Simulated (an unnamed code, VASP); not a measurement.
**Lu in VASP and in the unnamed code**

File POSCAR:

```
Lu
1.0
    5.2780467879      0.0000000000      0.0000000000
   -2.6390233939      4.5709226007      0.0000000000
    0.0000000000      0.0000000000      3.3060128830
Lu
3
Direct
    0.0000000000      0.0000000000      0.0000000000
    0.3333333333      0.6666666667      0.5000000000
    0.6666666667      0.3333333333      0.5000000000
```

File INCAR.step1:

```
SYSTEM = Lu
  PREC = Accurate
  ENCUT = 520
  ISMEAR = -1
  SIGMA = 0.1
  LREAL = .False.
  LASPH = .True.
  NELM = 80
  NBANDS = 44
  GGA = PE
  ALGO = Normal
  EDIFF = 1E-4
  LWAVE = .True.
  LCHARG = .False.
```

INCAR.step2

```
SYSTEM = Lu
  PREC = Accurate
  ENCUT = 520
  EDIFF = 1E-7
  ISMEAR = -1
  SIGMA = 0.1
  LREAL = .False.
  LASPH = .True.
  NELM = 80
  ALGO = Normal
  ISIF = 2
  LWAVE = .False.
  LCHARG = .False.
  METAGGA = R2SCAN
  LMIXTAU = .True.
  NBANDS = 44
  ISTART = 1
```

File KPOINTS:

```
Automatic mesh
0
Gamma
  8 8 11
  0 0 0
```

Input for the unnamed code:

```yaml
crystal:
  lattice:
    - [5.2780467879, 0.0, 0.0]
    - [-2.6390233939, 4.5709226007, 0.0]
    - [0.0, 0.0, 3.306012883]
  atoms:
    - { symbol: Lu, position: [0.0, 0.0, 0.0] }
    - { symbol: Lu, position: [0.3333333333, 0.6666666667, 0.5] }
    - { symbol: Lu, position: [0.6666666667, 0.3333333333, 0.5] }
hamiltonian:
  xc: r2scan
  pseudopotentials:
    kind: paw
    paw:
      Lu: "pseudopotentials/Lu.paw"
basis:
  ecutwfc: 500
  fft_grid_basis: typed
kpoints:
  mp_grid: { grid: [8, 8, 11], shift: [0, 0, 0] }
magnetization:
  spin_polarized: false
scf:
  occupations: { method: fermi_dirac, width: 0.1 }
  lower_state_search: "off"
output:
  stress: true
```

Alike in both runs: task single point; functional r2SCAN; k mesh 8 × 8 × 11; occupations fermi-dirac, width 0.1 eV; no spin polarisation.

```csv
,VASP,unnamed code
version,VASP 6.6.1,unnamed code
potentials or method,"VASP PAW PBE potentials, release 64 (Lu)","plane waves (500 eV) with PAW, scalar-relativistic"
plane-wave cutoff (eV),520,500
valence electrons in the cell,75,75
```

```csv
,VASP,unnamed code,unnamed code less VASP
pressure (GPa),4.7,4.3,-0.36
"traceless stress, the component that is largest in VASP (GPa)",-0.07,0.04,+0.115
```

VASP's potentials were made for PBE, not for r2SCAN.

Spin-orbit coupling is off throughout.

How long it took:

- unnamed code: 47 s of wall time on 1 thread of an Intel Xeon Platinum 8259CL (Skylake/Cascade Lake), started by `dft run input.yaml --threads 1 --pin off --max-ram 3584MiB --backend cpu --events-out ev --progress --plain --runs-dir out`.

Each time is that of a single run on a host shared with other jobs, which can slow it. A time includes anything else that the run computed. The unnamed code was a development build.
